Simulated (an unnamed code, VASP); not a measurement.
# Two plane-wave programs on Nb3MoS8

INCAR

```
SYSTEM = Nb3MoS8
PREC     = Accurate       ! precision mode
ENCUT    = 500            ! plane-wave cutoff, eV
EDIFF    = 1E-6           ! SCF threshold, eV
ISMEAR   = 0              ! smearing method
SIGMA    = 0.2            ! smearing width, eV
LREAL    = .False.        ! projectors in reciprocal space
LASPH    = .True.         ! aspherical terms in the spheres
NELM     = 120            ! most SCF steps
ALGO     = Normal         ! electronic algorithm
ISIF     = 2              ! what is computed and relaxed
LWAVE    = .False.        ! write WAVECAR
LCHARG   = .True.         ! write CHGCAR
GGA      = PE             ! functional
LELF     = .True.         ! ELF
LVHAR    = .True.       
NBANDS   = 62             ! bands
GGA_COMPAT= .False.
```

File KPOINTS:

```
regular mesh
0
Gamma
  6 6 1
  0 0 0
```

The input POSCAR:

```
Nb3MoS8
1.0
    3.3083288944      0.0000000000      0.0000000000
   -1.6541644472      2.8650968666      0.0000000000
    0.0000000000      0.0000000000     27.5396344996
Nb Mo S
3 1 8
Direct
    0.6666666667      0.3333333333      0.0000000000
    0.3333333333      0.6666666667      0.2501750795
    0.3333333333      0.6666666667      0.7498249205
    0.6666666667      0.3333333333      0.5000000000
    0.6666666667      0.3333333333      0.1930229195
    0.6666666667      0.3333333333      0.6926042524
    0.3333333333      0.6666666667      0.0571879521
    0.3333333333      0.6666666667      0.5553004095
    0.6666666667      0.3333333333      0.3073957476
    0.6666666667      0.3333333333      0.8069770805
    0.3333333333      0.6666666667      0.9428120479
    0.3333333333      0.6666666667      0.4446995905
```

Input for the unnamed code:

```yaml
crystal:
  lattice:
    - [3.3083288944, 0.0, 0.0]
    - [-1.6541644472, 2.8650968666, 0.0]
    - [0.0, 0.0, 27.5396344996]
  atoms:
    - { symbol: Nb, position: [0.6666666667, 0.3333333333, 0.0] }
    - { symbol: Nb, position: [0.3333333333, 0.6666666667, 0.2501750795] }
    - { symbol: Nb, position: [0.3333333333, 0.6666666667, 0.7498249205] }
    - { symbol: Mo, position: [0.6666666667, 0.3333333333, 0.5] }
    - { symbol: S, position: [0.6666666667, 0.3333333333, 0.1930229195] }
    - { symbol: S, position: [0.6666666667, 0.3333333333, 0.6926042524] }
    - { symbol: S, position: [0.3333333333, 0.6666666667, 0.0571879521] }
    - { symbol: S, position: [0.3333333333, 0.6666666667, 0.5553004095] }
    - { symbol: S, position: [0.6666666667, 0.3333333333, 0.3073957476] }
    - { symbol: S, position: [0.6666666667, 0.3333333333, 0.8069770805] }
    - { symbol: S, position: [0.3333333333, 0.6666666667, 0.9428120479] }
    - { symbol: S, position: [0.3333333333, 0.6666666667, 0.4446995905] }
basis:
  ecutwfc: 420
kpoints:
  mp_grid: { grid: [6, 6, 1] }
hamiltonian:
  xc: pbe
scf:
  occupations: { method: gaussian, width: 0.2 }
  lower_state_search: "off"
output:
  forces: true
  stress: true
  eigenvalues: true
```

Alike in both runs: task single point; functional PBE; k mesh 6 × 6 × 1; occupations gaussian, width 0.2 eV; no spin polarisation.

|  | VASP | unnamed code |
| --- | --- | --- |
| version | VASP 6.6.1 | unnamed code |
| potentials or method | VASP PAW PBE potentials, release 64 (Nb_sv, Mo_sv, S) | scalar-relativistic, plane waves, PAW |
| plane-wave cutoff (eV) | 500 | 420 |
| valence electrons in the cell | 101 | 101 |

The unnamed code gave:

```
gap on the k mesh at the Fermi level (eV) : none
pressure (GPa)                            : 0.0
rms of the force components (eV/Å)        : 0.006
```

Q: What did VASP give for the same quantities?

A: gap on the k mesh at the Fermi level (eV): none; pressure (GPa): -0.2; rms of the force components (eV/Å): 0.008.

Atom by atom the forces differ by 0.014 eV/Å (rms over components). A gap of «none» marks a metal or a gap that the smearing closes.

The k mesh is coarse, so the values compare programs but aren't converged.

Time and hardware:

- unnamed code: 7.6 s of wall time on 4 threads of an Intel Xeon at 2.5 GHz (Skylake/Cascade Lake), started by `dft run input.yaml --threads 4 --pin off --max-ram 8192MiB --backend cpu --events-out ev --progress --plain --runs-dir out`.

Each time is that of a single run on a shared host, so it is rough. A time includes anything else that the run computed. The unnamed code was a development build. These times show the scale of the cost.
